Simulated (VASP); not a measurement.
# Au (Fm-3m) in VASP: single point with LDA

Aim: the single point of Au with LDA.

Program: VASP 6.6.1. These are calculated values, not measurements. Logs are shortened: lines on timing, memory, paths and dates and some standing lists are left out, and cuts for length are marked.

## Step 1: The cell of the first run

Symmetry: Fm-3m, No. 225, cubic system. Conventional cell: a = 4.048 Å, b = 4.048 Å, c = 4.048 Å, α = 90.00°, β = 90.00°, γ = 90.00°. Au (site symmetry m-3m) has 12 Au at 2.86 Å within 3.8 Å.

## Step 2: Single point, LDA

INCAR

```
SYSTEM = Au
PREC = Accurate ; ENCUT = 500
EDIFF = 1E-6 ; ISMEAR = 0
SIGMA = 0.1 ; LREAL = .FALSE.
LASPH = .TRUE. ; NELM = 120
ALGO = Normal ; ISIF = 2
LWAVE = .FALSE. ; LCHARG = .TRUE.
GGA = CA ; LELF = .TRUE.
LVHAR = .TRUE. ; NBANDS = 12
GGA_COMPAT = .FALSE.
```

KPOINTS

```
regular mesh
0
G
  18 18 18
  0 0 0
```

POSCAR

```
Au
1.0
    0.0000000000      2.0241477172      2.0241477172
    2.0241477172      0.0000000000      2.0241477172
    2.0241477172      2.0241477172      0.0000000000
Au
1
Direct
    0.0000000000      0.0000000000      0.0000000000
```

Potentials or basis: VASP PAW LDA potentials, release 64 (Au).

The run is started by

```sh
$ cat potpaw_LDA.64/Au/POTCAR > POTCAR
$ mpirun -np 1 vasp_std > vasp.out
```

OUTCAR:

```text
SYSTEM = Au
   PREC = Accurate
   ENCUT = 500
   EDIFF = 1E-6
   ISMEAR = 0
   LREAL = .FALSE.
   LASPH = .TRUE.
   NELM = 120
   ISIF = 2
   GGA = CA

 ion  position               nearest neighbor table
   1  0.000  0.000  0.000-

  LATTYP: Found a face centered cubic cell.
 ALAT       =     4.0482954344

  Lattice vectors:

 A1 = (   0.0000000000,   2.0241477172,   2.0241477172)
 A2 = (   2.0241477172,   0.0000000000,   2.0241477172)
 A3 = (   2.0241477172,   2.0241477172,   0.0000000000)

Analysis of symmetry for initial positions (statically):
=====================================================================
 Subroutine PRICEL returns:
 Original cell was already a primitive cell.

 Routine SETGRP: Setting up the symmetry group for a
 face centered cubic supercell.

 Subroutine GETGRP returns: Found 48 space group operations
 (whereof 48 operations were pure point group operations)
 out of a pool of 48 trial point group operations.

The static configuration has the point symmetry O_h .

Analysis of symmetry for dynamics (positions and initial velocities):
=====================================================================
 Subroutine PRICEL returns:
 Original cell was already a primitive cell.

 Routine SETGRP: Setting up the symmetry group for a
 face centered cubic supercell.

 Subroutine GETGRP returns: Found 48 space group operations
 (whereof 48 operations were pure point group operations)
 out of a pool of 48 trial point group operations.

The dynamic configuration has the point symmetry O_h .

 Subroutine INISYM returns: Found 48 space group operations
 (whereof 48 operations are pure point group operations),
 and found     1 'primitive' translations

----------------------------------------------------------------------------------------

                                     Primitive cell

  volume of cell :      16.5866

  direct lattice vectors                    reciprocal lattice vectors
     0.000000000  2.024147717  2.024147717    -0.247017545  0.247017545  0.247017545
     2.024147717  0.000000000  2.024147717     0.247017545 -0.247017545  0.247017545
     2.024147717  2.024147717  0.000000000     0.247017545  0.247017545 -0.247017545

  length of vectors
     2.862577154  2.862577154  2.862577154     0.427846938  0.427846938  0.427846938

  position of ions in fractional coordinates (direct lattice)
     0.000000000  0.000000000  0.000000000

  ion indices of the primitive-cell ions
   primitive index   ion index
                 1           1

----------------------------------------------------------------------------------------

 KPOINTS: regular mesh

Automatic generation of k-mesh.
 Grid dimensions read from file:
 generate k-points for:   18   18   18

 Generating k-lattice:

  Cartesian coordinates                     Fractional coordinates (reciprocal lattice)
    -0.013723197  0.013723197  0.013723197     0.055555556  0.000000000  0.000000000
     0.013723197 -0.013723197  0.013723197     0.000000000  0.055555556  0.000000000
     0.013723197  0.013723197 -0.013723197     0.000000000  0.000000000  0.055555556

  Length of vectors
     0.023769274  0.023769274  0.023769274

  Shift w.r.t. Gamma in fractional coordinates (k-lattice)
     0.000000000  0.000000000  0.000000000

 Subroutine IBZKPT returns following result:
 ===========================================

 Found    195 irreducible k-points:

 Following reciprocal coordinates:
            Coordinates               Weight
  0.000000  0.000000  0.000000      1.000000
  0.055556  0.000000  0.000000      8.000000
  0.111111  0.000000  0.000000      8.000000
  0.166667  0.000000  0.000000      8.000000
  0.222222  0.000000  0.000000      8.000000
  0.277778  0.000000  0.000000      8.000000
[... 16 lines left out ...]
 -0.277778  0.055556  0.000000     24.000000
 -0.222222  0.055556  0.000000     24.000000
 [... further k-points ...]
   k-points           NKPTS =    195   k-points in BZ     NKDIM =    195   number of bands    NBANDS=     12
   number of dos      NEDOS =    301   number of ions     NIONS =      1
   total plane-waves  NPLWV =  13824
   dimension x,y,z NGX =    24 NGY =   24 NGZ =   24
   dimension x,y,z NGXF=    48 NGYF=   48 NGZF=   48
   ions per type =               1
   NGX,Y,Z   is equivalent  to a cutoff of  13.94, 13.94, 13.94 a.u.
   NGXF,Y,Z  is equivalent  to a cutoff of  27.88, 27.88, 27.88 a.u.
 SYSTEM =  Au
   PREC   = accura    normal or accurate (medium, high low for compatibility)
   ISTART =      0    job   : 0-new  1-cont  2-samecut
   ICHARG =      2    charge: 1-file 2-atom 10-const
   ISPIN  =      1    spin polarized calculation?
   LNONCOLLINEAR =      F non collinear calculations
   LSORBIT =      F    spin-orbit coupling
   LASPH  =      T    aspherical Exc in radial PAW
   ENCUT  =  500.0 eV  36.75 Ry    6.06 a.u.   5.22  5.22  5.22*2*pi/ulx,y,z
   NELM   =    120;   NELMIN=  2; NELMDL= -5     # of ELM steps
   EDIFF  = 0.1E-05   stopping-criterion for ELM
   LREAL  =      F    real-space projection
[... 7 lines left out ...]
   TEBEG  =    0.0;   TEEND  =   0.0 temperature during run
   PSTRESS=    0.0 pullay stress
   NELECT =      11.0000    total number of electrons
   NUPDOWN=      -1.0000    fix difference up-down
   EMIN   =  10.00;   EMAX   =-10.00  energy-range for DOS
   EFERMI =   0.00;   METHOD = LEGACY
   ISMEAR =     0;   SIGMA  =   0.10  broadening in eV -4-tet -1-fermi 0-gaus
   EFERMI_NEDOS =   21; number of points for ismear=-14 and -15
   IALGO  =     38    algorithm
   IMIX   =      4    mixing-type and parameters
     AMIX     =   0.40;   BMIX     =  1.00
     AMIX_MAG =   1.60;   BMIX_MAG =  1.00
  volume/ion in A,a.u.               =      16.59       111.93
  Fermi-wavevector in a.u.,A,eV,Ry     =   1.427645  2.697858 27.730985  2.038170
  Thomas-Fermi vector in A             =   2.547792
   LORBIT       =      0    0 simple, 1 ext, 2 COOP (PROOUT), +10 PAW based schemes
   GGA     = CA    functional components
   LHFCALC =     F    Hartree Fock is set to
   AEXX    =    0.0000 exact exchange contribution
   IVDW    =     0    specifies the selected vdW correction
   LEPSILON=     F    determine dielectric tensor
   LRPA    =     F    only Hartree local field effects (RPA)
 non-spin polarized calculation
 Gauss-broadening in eV      SIGMA  =   0.10
  energy-cutoff  :      500.00
  volume of cell :       16.59
 maximum number of plane-waves:       444
 NGX is ok and might be reduce to    24

 number of electron      10.9999999 magnetization

 Free energy of the ion-electron system (eV)
  ---------------------------------------------------
  ext. energy  EPLUGINS =         0.00000000
  ---------------------------------------------------
  free energy    TOTEN  =        -4.44610214 eV

  energy without entropy =       -4.44464300  energy(sigma->0) =       -4.44537257

 E-fermi :   9.7299     XC(G=0): -13.1401

 val. band max:        9.7200486919   @ k =   0.5000   0.1667   0.0556
 cond. band min:       9.7438083448   @ k =   0.5000   0.2778   0.1111
 fundamental gap:      0.0237596529
 Fermi energy:         9.7299493007

 k-point     1 :       0.0000    0.0000    0.0000
  band No.  band energies     occupation
      1      -0.4542      2.00000
      2       4.8922      2.00000
      3       4.8922      2.00000
      4       4.8922      2.00000
      5       6.5060      2.00000
      6       6.5060      2.00000
      7      24.1951      0.00000
      8      28.3061      0.00000
      9      28.3061      0.00000
     10      28.3061      0.00000
     11      33.4232      0.00000
     12      38.3097      0.00000

 k-point     2 :       0.0556    0.0000    0.0000
  band No.  band energies     occupation
      1      -0.3435      2.00000
      2       4.8542      2.00000
      3       4.9316      2.00000
      4       4.9316      2.00000
      5       6.4874      2.00000
      6       6.4874      2.00000
      7      24.3342      0.00000
      8      27.6083      0.00000
      9      28.4452      0.00000
     10      28.4452      0.00000
     11      34.0460      0.00000
     12      36.8680      0.00000

 k-point     3 :       0.1111    0.0000    0.0000
  band No.  band energies     occupation
      1      -0.0203      2.00000
      2       4.7576      2.00000
      3       5.0344      2.00000
      4       5.0344      2.00000
      5       6.4492      2.00000
      6       6.4492      2.00000
      7      24.6684      0.00000
      8      26.1415      0.00000
      9      28.8410      0.00000
     10      28.8410      0.00000
     11      33.8549      0.00000
     12      36.2045      0.00000

 k-point     4 :       0.1667    0.0000    0.0000
  band No.  band energies     occupation
      1       0.4828      2.00000
      2       4.6569      2.00000
      3       5.1499      2.00000
      4       5.1499      2.00000
      5       6.4473      2.00000
      6       6.4473      2.00000
      7      24.0847      0.00000
      8      25.3481      0.00000
      9      29.4128      0.00000
     10      29.4128      0.00000
     11      32.3587      0.00000
     12      34.6298      0.00000

 k-point     5 :       0.2222    0.0000    0.0000
  band No.  band energies     occupation
      1       1.0891      2.00000
      2       4.6539      2.00000
      3       5.2006      2.00000
      4       5.2006      2.00000
      5       6.5609      2.00000
      6       6.5609      2.00000
      7      22.1349      0.00000
      8      25.4515      0.00000
      9      29.9170      0.00000
     10      29.9170      0.00000
     11      31.6017      0.00000
     12      33.2898      0.00000

 k-point     6 :       0.2778    0.0000    0.0000
  band No.  band energies     occupation
      1       1.6479      2.00000
      2       4.9182      2.00000
      3       5.1547      2.00000
      4       5.1547      2.00000
      5       6.8146      2.00000
      6       6.8146      2.00000
      7      19.9790      0.00000
      8      25.1320      0.00000
      9      29.7157      0.00000
     10      29.7157      0.00000
     11      31.9693      0.00000
     12      32.8913      0.00000

 k-point     7 :       0.3333    0.0000    0.0000
  band No.  band energies     occupation
      1       1.9917      2.00000
      2       5.0552      2.00000
      3       5.0552      2.00000
      4       5.6180      2.00000
      5       7.1440      2.00000
      6       7.1440      2.00000
      7      17.7662      0.00000
      8      24.5834      0.00000
      9      28.7819      0.00000
     10      28.7819      0.00000
     11      33.1288      0.00000
     12      33.4691      0.00000

 k-point     8 :       0.3889    0.0000    0.0000
  band No.  band energies     occupation
      1       2.1189      2.00000
      2       4.9538      2.00000
      3       4.9538      2.00000
      4       6.7176      2.00000
      5       7.4610      2.00000
      6       7.4610      2.00000
      7      15.6358      0.00000
      8      24.0881      0.00000
      9      27.8379      0.00000
     10      27.8379      0.00000
     11      34.2581      0.00000
     12      34.2582      0.00000
[... 166 lines left out ...]
 k-point    20 :      -0.4444    0.0556    0.0000
  band No.  band energies     occupation
      1       2.2281      2.00000
      2       4.8192      2.00000
      3       4.9261      2.00000
      4       7.1552      2.00000
      5       7.6674      2.00000
      6       8.9877      2.00000
      7      13.3734      0.00000
      8      23.8044      0.00000
      9      26.4319      0.00000
     10      27.1172      0.00000
     11      34.8657      0.00000
     12      35.1158      0.00000

 k-point    21 :      -0.3889    0.0556    0.0000
  band No.  band energies     occupation
      1       2.2206      2.00000
      2       4.8863      2.00000
      3       4.9763      2.00000
      4       6.6233      2.00000
      5       7.4120      2.00000
      6       8.2185      2.00000
      7      15.0164      0.00000
      8      24.0432      0.00000
      9      26.6364      0.00000
     10      27.9186      0.00000
     11      34.0245      0.00000
     12      34.7740      0.00000

 k-point    22 :      -0.3333    0.0556    0.0000
  band No.  band energies     occupation
      1       2.1449      2.00000
      2       4.9850      2.00000
      3       5.0682      2.00000
      4       5.7295      2.00000
      5       7.0637      2.00000
      6       7.6760      2.00000
      7      17.0874      0.00000
      8      24.4629      0.00000
      9      27.1708      0.00000
     10      29.1010      0.00000
     11      32.7836      0.00000
     12      34.0250      0.00000

 k-point    23 :      -0.2778    0.0556    0.0000
  band No.  band energies     occupation
      1       1.8860      2.00000
      2       4.9218      2.00000
      3       5.1596      2.00000
      4       5.1779      2.00000
      5       6.6957      2.00000
      6       7.2563      2.00000
      7      19.2937      0.00000
      8      24.9807      0.00000
      9      27.8868      0.00000
     10      30.5530      0.00000
     11      31.4853      0.00000
     12      33.0507      0.00000

 k-point    24 :      -0.2222    0.0556    0.0000
  band No.  band energies     occupation
      1       1.3836      2.00000
      2       4.6036      2.00000
      3       5.2140      2.00000
      4       5.2547      2.00000
      5       6.3984      2.00000
      6       6.9085      2.00000
      7      21.4857      0.00000
      8      25.3888      0.00000
      9      28.4961      0.00000
     10      30.6899      0.00000
     11      31.4109      0.00000
     12      32.8198      0.00000

 [... further k-points ...]

------------------------ aborting loop because EDIFF is reached ----------------------------------------

  FORCE on cell =-STRESS in cart. coord.  units (eV):
  Direction    XX          YY          ZZ          XY          YZ          ZX
  --------------------------------------------------------------------------------------
  -------------------------------------------------------------------------------------
  Total        0.0545751      0.0545751      0.0545751      0.0000000      0.0000000      0.0000000
  in kB        5.2716751      5.2716751      5.2716751      0.0000000      0.0000000      0.0000000
  external PRESSURE =       5.2716751 kB  Pullay stress =       0.0000000 kB

 VOLUME and BASIS-vectors are now :
 -----------------------------------------------------------------------------
  energy-cutoff  :      500.00
  volume of cell :       16.59
      direct lattice vectors                 reciprocal lattice vectors
     0.000000000  2.024147717  2.024147717    -0.247017545  0.247017545  0.247017545
     2.024147717  0.000000000  2.024147717     0.247017545 -0.247017545  0.247017545
     2.024147717  2.024147717  0.000000000     0.247017545  0.247017545 -0.247017545

 POSITION                                       TOTAL-FORCE (eV/Angst)
 -----------------------------------------------------------------------------------
      0.00000      0.00000      0.00000         0.000000      0.000000      0.000000
 -----------------------------------------------------------------------------------
    total drift:                               -0.000000      0.000000      0.000000

  FREE ENERGIE OF THE ION-ELECTRON SYSTEM (eV)
  ---------------------------------------------------
  free  energy   TOTEN  =        -4.4461021430 eV

  energy  without entropy=       -4.4446430048  energy(sigma->0) =       -4.44537257
```

It took 27 s on 1 thread of Intel Xeon 8481C, shared host; peak memory 0.16 GiB.

What came out:

```
Free energy            : -4.4461 eV
Pressure               : 0.5 GPa
Band gap on the k mesh : zero (an odd number of electrons rules out a gap without spin polarisation)
```

Levels at points of the mesh, in eV from the Fermi level:
```tsv
k point	band 4	band 5	band 6	band 7	band 8	band 9
(0.00, 0.00, 0.00)	-4.84	-3.22	-3.22	14.47	18.58	18.58
(0.50, 0.00, 0.00)	-1.96	-1.96	-1.11	3.22	13.93	17.24
(0.50, 0.50, 0.00)	-1.62	-1.62	0.91	5.99	10.02	10.02
```

Caveat: spin-orbit coupling is left out, which moves the levels of the heavy elements.

The gap in the log of VASP goes by the Fermi energy; the results here count the filled bands.